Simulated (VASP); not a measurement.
Wanted: the native input for a VASP 6.6.1 run.

```yaml
Task: single point
Functional: PBE
Dispersion: D3(BJ)
Potentials_or_basis: VASP PAW PBE potentials, release 64 (Sn_d, S, Se)
Cutoff: 400 eV
k_mesh: 12 × 12 × 1
Occupations: gaussian, width 0.05 eV
Spin: no spin polarisation
Dipole_correction: yes
Further_INCAR_settings: ALGO = Normal; EDIFF = 1e-06; NBANDS = 20; NELMDL = -8
```

The structure of SnSeS lies in POSCAR:

```
SnSeS
1.0
    3.7443705272      0.0000000000      0.0000000000
   -1.8721852636      3.2427199977      0.0000000000
    0.0000000000      0.0000000000     20.9034193151
Sn S Se
1 1 1
Direct
    0.0000000000      0.0000000000      0.5025067142
    0.3333333333      0.6666666667      0.5725452728
    0.6666666667      0.3333333333      0.4249480130
```

One way to write it, as run:

INCAR

```
PREC = Accurate
ENCUT = 400
EDIFF = 1E-6
ISMEAR = 0
SIGMA = 0.05
LREAL = False
LASPH = True
NELM = 120
ALGO = Normal
ISIF = 2
LWAVE = False
LCHARG = False
LDIPOL = True
IDIPOL = 3
DIPOL = 0.5 0.5 0.500
GGA = PE
IVDW = 12
NBANDS = 20
GGA_COMPAT = False
NELMDL = -8
```

KPOINTS

```
Automatic mesh
0
Gamma
  12 12 1
```

Potentials or basis: VASP PAW PBE potentials, release 64 (Sn_d, S, Se).

Command:

```sh
$ cat potpaw_PBE.64/Sn_d/POTCAR potpaw_PBE.64/S/POTCAR potpaw_PBE.64/Se/POTCAR > POTCAR
$ mpirun -np 1 vasp_std > vasp.out
```

It gave:

```json
{
  "Largest force": "0.013 eV/Å",
  "Band gap on the k mesh": "0.92 eV (least direct gap 1.38 eV)",
  "Dispersion energy per atom": "-0.243 eV"
}
```

Caveat: spin-orbit coupling is left out, which moves the levels of the heavy elements.

Wall time 86 s on 1 thread of Intel(R) Xeon(R) Processor (Emerald Rapids) (shared host), peak memory 0.31 GiB.
